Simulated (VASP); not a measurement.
A run of VASP 6.6.1 is set up as follows.

File POSCAR:

```
As
1.0
    2.7824440136      0.0000000000      0.0000000000
    0.0000000000      2.7824440136      0.0000000000
    0.0000000000      0.0000000000      2.7824440136
As
1
Direct
    0.0000000000      0.0000000000      0.0000000000
```

The input INCAR.step1:

```
SYSTEM = As
PREC = Accurate ; ENCUT = 550
ISMEAR = 0 ; SIGMA = 0.1
LREAL = .False. ; LASPH = .True.
NELM = 120 ; GGA = PE
ALGO = Normal ; EDIFF = 1E-5
LWAVE = .True. ; LCHARG = .False.
GGA_COMPAT = .False. ; IBRION = 2
ISIF = 3 ; EDIFFG = -0.005
NELMIN = 4 ; NSW = 100
```

Contents of INCAR.step2:

```
SYSTEM = As
PREC = Accurate ; ENCUT = 550
EDIFF = 1E-7 ; ISMEAR = 0
SIGMA = 0.1 ; LREAL = .False.
LASPH = .True. ; NELM = 120
ALGO = Normal ; ISIF = 3
LWAVE = .False. ; LCHARG = .False.
METAGGA = R2SCAN ; LMIXTAU = .True.
IBRION = 2 ; NSW = 80
EDIFFG = -0.01 ; ISTART = 1
GGA_COMPAT = .False. ; NELMIN = 4
```

Contents of KPOINTS:

```
Automatic mesh
0
Gamma
  16 16 16
  0 0 0
```

Potentials or basis: VASP PAW PBE potentials, release 64 (As).

Run with:

```console
$ cat potpaw_PBE.64/As/POTCAR > POTCAR
$ cp INCAR.step1 INCAR
$ mpirun -np 1 vasp_std > vasp.out
$ cp INCAR.step2 INCAR
$ mpirun -np 1 vasp_std > vasp.out
```

Task: What does it give for the relaxed cell?

Result: a = 2.704 Å, b = 2.704 Å, c = 2.704 Å, α = 90.00°, β = 90.00°, γ = 90.00°.

Task: Estimate the space group after relaxing (to 0.1 Å).

Result: Pm-3m (No. 221).

Task: Predict the relaxed volume.

Result: 19.78 Å³/atom.

Task: What does it give for the band gap on the k mesh?

Result: Zero (an odd number of electrons rules out a gap without spin polarisation).

Step by step:
| step | energy change (eV) | largest force (eV/Å) | pressure (GPa) | volume (Å³) |
| --- | --- | --- | --- | --- |
| 1 | 0.0000 | 0.0000 | -6.26 | 21.54 |
| 2 | -0.0286 | 0.0000 | 3.84 | 19.02 |
| 3 | -0.0374 | 0.0000 | 0.01 | 19.78 |

Caveat: the PAW data sets were made with another functional, which shifts forces and pressure a little; an odd number of electrons without spin polarisation forces a metal; a magnetic or distorted state may lie lower.

Cost: the r2SCAN cell relaxation behind this took 3 min on one MPI rank of Intel Xeon 8481C. The host was shared with other jobs, which can slow a run.
